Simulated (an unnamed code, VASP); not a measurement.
**Au in VASP and in the unnamed code**

Contents of INCAR:

```
SYSTEM = Au
ALGO = Fast
EDIFF = 1E-6
ENCUT = 520
GGA = PS
ISIF = 2
ISMEAR = 0
LASPH = .TRUE.
LCHARG = .TRUE.
LELF = .TRUE.
LREAL = .FALSE.
LVHAR = .TRUE.
LWAVE = .FALSE.
NBANDS = 12
NELM = 60
PREC = Accurate
SIGMA = 0.15
```

The input KPOINTS:

```
k-points
0
G
  22 22 22
  0 0 0
```

Contents of POSCAR:

```
Au
1.0
   -1.6799741365      1.6799741365      1.6127751710
    1.6799741365     -1.6799741365      1.6127751710
    1.6799741365      1.6799741365     -1.6127751710
Au
1
Direct
    0.0000000000      0.0000000000      0.0000000000
```

Input for the unnamed code:

```yaml
crystal:
  lattice:
    - [-1.6799741365, 1.6799741365, 1.612775171]
    - [1.6799741365, -1.6799741365, 1.612775171]
    - [1.6799741365, 1.6799741365, -1.612775171]
  atoms:
    - { symbol: Au, position: [0.0, 0.0, 0.0] }
basis:
  ecutwfc: 420
kpoints:
  mp_grid: { grid: [22, 22, 22] }
hamiltonian:
  xc: pbesol
scf:
  occupations: { method: gaussian, width: 0.15 }
output:
  forces: true
  stress: true
  eigenvalues: true
```

Alike in both runs: task single point; functional PBEsol; k mesh 22 × 22 × 22; occupations gaussian, width 0.15 eV; no spin polarisation.

|  | VASP | unnamed code |
| --- | --- | --- |
| version | VASP 6.6.1 | unnamed code |
| potentials or method | VASP PAW PBE potentials, release 64 (Au) | scalar-relativistic, plane waves, PAW |
| plane-wave cutoff (eV) | 520 | 420 |
| valence electrons in the cell | 11 | 19 |

VASP gave:

| Property | Result |
| --- | --- |
| gap on the k mesh at the Fermi level (eV) | none |
| pressure (GPa) | -9.5 |
| traceless stress, the component that is largest in VASP (GPa) | -0.29 |

Question: Estimate the unnamed code's values.

Answer: gap on the k mesh at the Fermi level (eV): none; pressure (GPa): -9.4; traceless stress, the component that is largest in VASP (GPa): -0.29.

VASP's potentials were made for PBE, not for PBEsol. A gap of «none» marks a metal or a gap that the smearing closes. VASP's potentials hold 11 valence electrons a cell and the unnamed code's 19, so a difference there can come from the potentials and not from the codes.

Spin-orbit coupling is off throughout.

Time and hardware:

|  | VASP | unnamed code |
| --- | --- | --- |
| wall time | not given | 20 s |
| run on | 1 core | 1 thread |
| processor | Intel Xeon 8259CL | Intel Xeon at 2.5 GHz (Skylake/Cascade Lake) |
| launch command | `mpirun -np 1 vasp_std > vasp.out` | `dft run input.yaml --threads 1 --pin off --max-ram 2560MiB --backend cpu --events-out ev --progress --plain --runs-dir out` |

Each time is that of a single run on a shared host, so it is rough. A time includes anything else that the run computed. The unnamed code was a development build.
